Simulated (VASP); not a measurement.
# SrO (Fm-3m) in VASP: relaxation of cell and atoms with LDA

Aim: the relaxation of cell and atoms of SrO with LDA.

Everything below comes from runs of VASP 6.6.1. Logs are shortened: lines on timing, memory, paths and dates and some standing lists are left out, and cuts for length are marked.

### Step 1. The cell of the first run

Symmetry: Fm-3m, No. 225, cubic system. The conventional cell has a = 5.065 Å, b = 5.065 Å, c = 5.065 Å, α = 90.00°, β = 90.00°, γ = 90.00°. Within 3.3 Å of Sr (site symmetry m-3m) lie 6 O at 2.53 Å. Within 3.3 Å of O (site symmetry m-3m) lie 6 Sr at 2.53 Å.

### Step 2. Relaxation of cell and atoms, LDA

The input, INCAR:

```
ALGO = Normal
EDIFF = 1E-7
EDIFFG = -0.001
ENCUT = 600
GGA = CA
GGA_COMPAT = False
IBRION = 2
ISIF = 3
ISMEAR = 0
LASPH = True
LCHARG = False
LREAL = False
LWAVE = False
NELM = 120
NELMIN = 4
NSW = 80
PREC = Accurate
SIGMA = 0.01
```

The input, KPOINTS:

```
k-points
0
Gamma
  8 8 8
```

The input, POSCAR:

```
SrO
1.0
    0.0000000000      2.5323443542      2.5323443542
    2.5323443542      0.0000000000      2.5323443542
    2.5323443542      2.5323443542      0.0000000000
Sr O
1 1
Direct
    0.0000000000      0.0000000000      0.0000000000
    0.5000000000      0.5000000000      0.5000000000
```

Potentials or basis: VASP PAW LDA potentials, release 64 (Sr_sv, O).

The run is started by

```console
cat potpaw_LDA.64/Sr_sv/POTCAR potpaw_LDA.64/O/POTCAR > POTCAR
mpirun -np 1 vasp_std > vasp.out
```

OUTCAR:

```text
EDIFF = 1E-7
   EDIFFG = -0.001
   ENCUT = 600
   GGA = CA
   IBRION = 2
   ISIF = 3
   ISMEAR = 0
   LASPH = True
   LREAL = False
   NELM = 120
   NELMIN = 4
   NSW = 80
   PREC = Accurate

 ion  position               nearest neighbor table
   1  0.000  0.000  0.000-   2 2.53   2 2.53   2 2.53   2 2.53   2 2.53   2 2.53
   2  0.500  0.500  0.500-   1 2.53   1 2.53   1 2.53   1 2.53   1 2.53   1 2.53

  LATTYP: Found a face centered cubic cell.
 ALAT       =     5.0646887084

  Lattice vectors:

 A1 = (   0.0000000000,   2.5323443542,   2.5323443542)
 A2 = (   2.5323443542,   0.0000000000,   2.5323443542)
 A3 = (   2.5323443542,   2.5323443542,   0.0000000000)

Analysis of symmetry for initial positions (statically):
=====================================================================
 Subroutine PRICEL returns:
 Original cell was already a primitive cell.

 Routine SETGRP: Setting up the symmetry group for a
 face centered cubic supercell.

 Subroutine GETGRP returns: Found 48 space group operations
 (whereof 48 operations were pure point group operations)
 out of a pool of 48 trial point group operations.

The static configuration has the point symmetry O_h .

Analysis of symmetry for dynamics (positions and initial velocities):
=====================================================================
 Subroutine PRICEL returns:
 Original cell was already a primitive cell.

 Routine SETGRP: Setting up the symmetry group for a
 face centered cubic supercell.

 Subroutine GETGRP returns: Found 48 space group operations
 (whereof 48 operations were pure point group operations)
 out of a pool of 48 trial point group operations.

The dynamic configuration has the point symmetry O_h .

 Subroutine INISYM returns: Found 48 space group operations
 (whereof 48 operations are pure point group operations),
 and found     1 'primitive' translations

----------------------------------------------------------------------------------------

                                     Primitive cell

  volume of cell :      32.4787

  direct lattice vectors                    reciprocal lattice vectors
     0.000000000  2.532344354  2.532344354    -0.197445501  0.197445501  0.197445501
     2.532344354  0.000000000  2.532344354     0.197445501 -0.197445501  0.197445501
     2.532344354  2.532344354  0.000000000     0.197445501  0.197445501 -0.197445501

  length of vectors
     3.581275730  3.581275730  3.581275730     0.341985640  0.341985640  0.341985640

  position of ions in fractional coordinates (direct lattice)
     0.000000000  0.000000000  0.000000000
     0.500000000  0.500000000  0.500000000

  ion indices of the primitive-cell ions
   primitive index   ion index
                 1           1
                 2           2

----------------------------------------------------------------------------------------

 KPOINTS: k-points

Automatic generation of k-mesh.
 Grid dimensions read from file:
 generate k-points for:    8    8    8

 Generating k-lattice:

  Cartesian coordinates                     Fractional coordinates (reciprocal lattice)
    -0.024680688  0.024680688  0.024680688     0.125000000  0.000000000  0.000000000
     0.024680688 -0.024680688  0.024680688     0.000000000  0.125000000  0.000000000
     0.024680688  0.024680688 -0.024680688     0.000000000  0.000000000  0.125000000

  Length of vectors
     0.042748205  0.042748205  0.042748205

  Shift w.r.t. Gamma in fractional coordinates (k-lattice)
     0.000000000  0.000000000  0.000000000

 Subroutine IBZKPT returns following result:
 ===========================================

 Found     29 irreducible k-points:

 Following reciprocal coordinates:
            Coordinates               Weight
  0.000000  0.000000  0.000000      1.000000
  0.125000  0.000000  0.000000      8.000000
  0.250000  0.000000  0.000000      8.000000
  0.375000  0.000000  0.000000      8.000000
  0.500000  0.000000  0.000000      4.000000
  0.125000  0.125000  0.000000      6.000000
[... 16 lines left out ...]
  0.500000  0.250000  0.125000     48.000000
 -0.375000  0.250000  0.125000     24.000000
 [... further k-points ...]
   k-points           NKPTS =     29   k-points in BZ     NKDIM =     29   number of bands    NBANDS=     12
   number of dos      NEDOS =    301   number of ions     NIONS =      2
   total plane-waves  NPLWV =  27000
   dimension x,y,z NGX =    30 NGY =   30 NGZ =   30
   dimension x,y,z NGXF=    60 NGYF=   60 NGZF=   60
   ions per type =               1   1
   NGX,Y,Z   is equivalent  to a cutoff of  13.93, 13.93, 13.93 a.u.
   NGXF,Y,Z  is equivalent  to a cutoff of  27.85, 27.85, 27.85 a.u.
 SYSTEM =  unknown system
   PREC   = accura    normal or accurate (medium, high low for compatibility)
   ISTART =      0    job   : 0-new  1-cont  2-samecut
   ICHARG =      2    charge: 1-file 2-atom 10-const
   ISPIN  =      1    spin polarized calculation?
   LNONCOLLINEAR =      F non collinear calculations
   LSORBIT =      F    spin-orbit coupling
   LASPH  =      T    aspherical Exc in radial PAW
   ENCUT  =  600.0 eV  44.10 Ry    6.64 a.u.   7.15  7.15  7.15*2*pi/ulx,y,z
   NELM   =    120;   NELMIN=  4; NELMDL= -5     # of ELM steps
   EDIFF  = 0.1E-06   stopping-criterion for ELM
   LREAL  =      F    real-space projection
   EDIFFG = -.1E-02   stopping-criterion for IOM
   NSW    =     80    number of steps for IOM
   IBRION =      2    ionic relax: 0-MD 1-quasi-New 2-CG
   NFREE  =      1    steps in history (QN), initial steepest desc. (CG)
   ISIF   =      3    stress and relaxation
   ISYM   =      2    0-nonsym 1-usesym 2-fastsym
   POTIM  = 0.5000    time-step for ionic-motion
   TEBEG  =    0.0;   TEEND  =   0.0 temperature during run
   PSTRESS=    0.0 pullay stress
   NELECT =      16.0000    total number of electrons
   NUPDOWN=      -1.0000    fix difference up-down
   EMIN   =  10.00;   EMAX   =-10.00  energy-range for DOS
   EFERMI =   0.00;   METHOD = LEGACY
   ISMEAR =     0;   SIGMA  =   0.01  broadening in eV -4-tet -1-fermi 0-gaus
   EFERMI_NEDOS =   21; number of points for ismear=-14 and -15
   IALGO  =     38    algorithm
   IMIX   =      4    mixing-type and parameters
     AMIX     =   0.40;   BMIX     =  1.00
     AMIX_MAG =   1.60;   BMIX_MAG =  1.00
  volume/ion in A,a.u.               =      16.24       109.59
  Fermi-wavevector in a.u.,A,eV,Ry     =   1.292951  2.443323 22.745162  1.671722
  Thomas-Fermi vector in A             =   2.424627
   LORBIT       =      0    0 simple, 1 ext, 2 COOP (PROOUT), +10 PAW based schemes
   GGA     = CA    functional components
   LHFCALC =     F    Hartree Fock is set to
   AEXX    =    0.0000 exact exchange contribution
   IVDW    =     0    specifies the selected vdW correction
   LEPSILON=     F    determine dielectric tensor
   LRPA    =     F    only Hartree local field effects (RPA)
 conjugate gradient relaxation of ions
 non-spin polarized calculation
 Gauss-broadening in eV      SIGMA  =   0.01
  energy-cutoff  :      600.00
  volume of cell :       32.48
 maximum number of plane-waves:      1106
 NGX is ok and might be reduce to    30

--------------------------------------- Ionic step        1  -------------------------------------------

 number of electron      15.9999999 magnetization

 Free energy of the ion-electron system (eV)
  ---------------------------------------------------
  ext. energy  EPLUGINS =         0.00000000
  ---------------------------------------------------
  free energy    TOTEN  =       -13.38882419 eV

  energy without entropy =      -13.38882419  energy(sigma->0) =      -13.38882419

------------------------ aborting loop because EDIFF is reached ----------------------------------------

  FORCE on cell =-STRESS in cart. coord.  units (eV):
  Direction    XX          YY          ZZ          XY          YZ          ZX
  --------------------------------------------------------------------------------------
  -------------------------------------------------------------------------------------
  Total        0.1443388      0.1443388      0.1443388     -0.0000000     -0.0000000      0.0000000
  in kB        7.1202543      7.1202543      7.1202543     -0.0000000     -0.0000000      0.0000000
  external PRESSURE =       7.1202543 kB  Pullay stress =       0.0000000 kB

 VOLUME and BASIS-vectors are now :
 -----------------------------------------------------------------------------
  energy-cutoff  :      600.00
  volume of cell :       32.48
      direct lattice vectors                 reciprocal lattice vectors
     0.000000000  2.532344354  2.532344354    -0.197445501  0.197445501  0.197445501
     2.532344354  0.000000000  2.532344354     0.197445501 -0.197445501  0.197445501
     2.532344354  2.532344354  0.000000000     0.197445501  0.197445501 -0.197445501
[... 37 lines left out ...]
 POSITION                                       TOTAL-FORCE (eV/Angst)
 -----------------------------------------------------------------------------------
      2.54116     -0.00000      2.54116        -0.000000      0.000000     -0.000000
      2.54116      2.54116      2.54116         0.000000     -0.000000      0.000000
 -----------------------------------------------------------------------------------
    total drift:                                0.000000      0.000000      0.000000

  FREE ENERGIE OF THE ION-ELECTRON SYSTEM (eV)
  ---------------------------------------------------
  free  energy   TOTEN  =       -13.3891573956 eV

  energy  without entropy=      -13.3891573956  energy(sigma->0) =      -13.38915740

--------------------------------------- Ionic step        3  -------------------------------------------

 number of electron      15.9999998 magnetization

 Free energy of the ion-electron system (eV)
  ---------------------------------------------------
  ext. energy  EPLUGINS =         0.00000000
  ---------------------------------------------------
  free energy    TOTEN  =       -13.38930370 eV

  energy without entropy =      -13.38930370  energy(sigma->0) =      -13.38930370

 E-fermi :   1.6904     XC(G=0): -10.7104

 val. band max:        1.5350801037   @ k =   0.0000   0.0000   0.0000
 cond. band min:       4.6027641042   @ k =   0.5000   0.5000   0.0000
 fundamental gap:      3.0676840005
 Fermi energy:         1.6903645525

 k-point     1 :       0.0000    0.0000    0.0000
  band No.  band energies     occupation
      1     -30.4222      2.00000
      2     -13.2745      2.00000
      3     -12.1034      2.00000
      4     -12.1034      2.00000
      5     -12.1034      2.00000
      6       1.5351      2.00000
      7       1.5351      2.00000
      8       1.5351      2.00000
      9       5.6164      0.00000
     10       7.7199      0.00000
     11       7.7199      0.00000
     12       7.7199      0.00000

 k-point     2 :       0.1250    0.0000    0.0000
  band No.  band energies     occupation
      1     -30.3975      2.00000
      2     -13.6862      2.00000
      3     -12.1174      2.00000
      4     -12.1174      2.00000
      5     -11.7491      2.00000
      6       1.0520      2.00000
      7       1.3181      2.00000
      8       1.3181      2.00000
      9       6.3396      0.00000
     10       7.5582      0.00000
     11       8.0447      0.00000
     12       8.0447      0.00000
[... 316 lines left out ...]
 k-point    24 :      -0.3750    0.2500    0.1250
  band No.  band energies     occupation
      1     -30.2240      2.00000
      2     -14.6288      2.00000
      3     -12.5651      2.00000
      4     -12.3745      2.00000
      5     -11.1913      2.00000
      6      -0.1355      2.00000
      7       0.6205      2.00000
      8       0.7202      2.00000
      9       7.9255      0.00000
     10       8.2914      0.00000
     11      11.1325      0.00000
     12      11.2400      0.00000

 [... further k-points ...]
[... 5 lines left out ...]
  --------------------------------------------------------------------------------------
  -------------------------------------------------------------------------------------
  Total       -0.0003095     -0.0003095     -0.0003095      0.0000000      0.0000000      0.0000000
  in kB       -0.0151635     -0.0151635     -0.0151635      0.0000000      0.0000000      0.0000000
  external PRESSURE =      -0.0151635 kB  Pullay stress =       0.0000000 kB

 VOLUME and BASIS-vectors are now :
 -----------------------------------------------------------------------------
  energy-cutoff  :      600.00
  volume of cell :       32.70
      direct lattice vectors                 reciprocal lattice vectors
    -0.000000000  2.538000013  2.538000013    -0.197005515  0.197005515  0.197005515
     2.538000013 -0.000000000  2.538000013     0.197005515 -0.197005515  0.197005515
     2.538000013  2.538000013  0.000000000     0.197005515  0.197005515 -0.197005515

 POSITION                                       TOTAL-FORCE (eV/Angst)
 -----------------------------------------------------------------------------------
      0.00000      0.00000      0.00000        -0.000000      0.000000     -0.000000
      2.53800      2.53800      2.53800         0.000000     -0.000000      0.000000
 -----------------------------------------------------------------------------------
    total drift:                                0.000000      0.000000      0.000000

  FREE ENERGIE OF THE ION-ELECTRON SYSTEM (eV)
  ---------------------------------------------------
  free  energy   TOTEN  =       -13.3893036979 eV

  energy  without entropy=      -13.3893036979  energy(sigma->0) =      -13.38930370

 reached required accuracy - stopping structural energy minimisation
```

Run time: 36 s. Hardware: 1 thread of Intel Xeon 8481C, shared host; peak memory 0.16 GiB.

Results:

* Free energy: -13.3893 eV
* Relaxed volume: 16.35 Å³/atom
* Relaxed cell: a = 3.589 Å, b = 3.589 Å, c = 3.589 Å, α = 60.00°, β = 60.00°, γ = 60.00°
* Space group after relaxing (to 0.1 Å): Fm-3m (No. 225)
* Energy gained by relaxing: 0.2 meV/atom
* Ionic steps: 3
* Pressure after relaxing: 0.0 GPa
* Band gap on the k mesh: 3.07 eV (least direct gap 3.12 eV)

The path:
| step | energy change (eV) | largest force (eV/Å) | pressure (GPa) | volume (Å³) |
| --- | --- | --- | --- | --- |
| 1 | 0.0000 | 0.0000 | 0.71 | 32.48 |
| 2 | -0.0003 | 0.0000 | -0.38 | 32.82 |
| 3 | -0.0005 | 0.0000 | 0.00 | 32.70 |

Final structure:
```
Sr O
1.0
     0.00000    2.53800    2.53800
     2.53800    0.00000    2.53800
     2.53800    2.53800    0.00000
Sr O
1 1
Direct
  0.00000 0.00000 0.00000
  0.50000 0.50000 0.50000
```
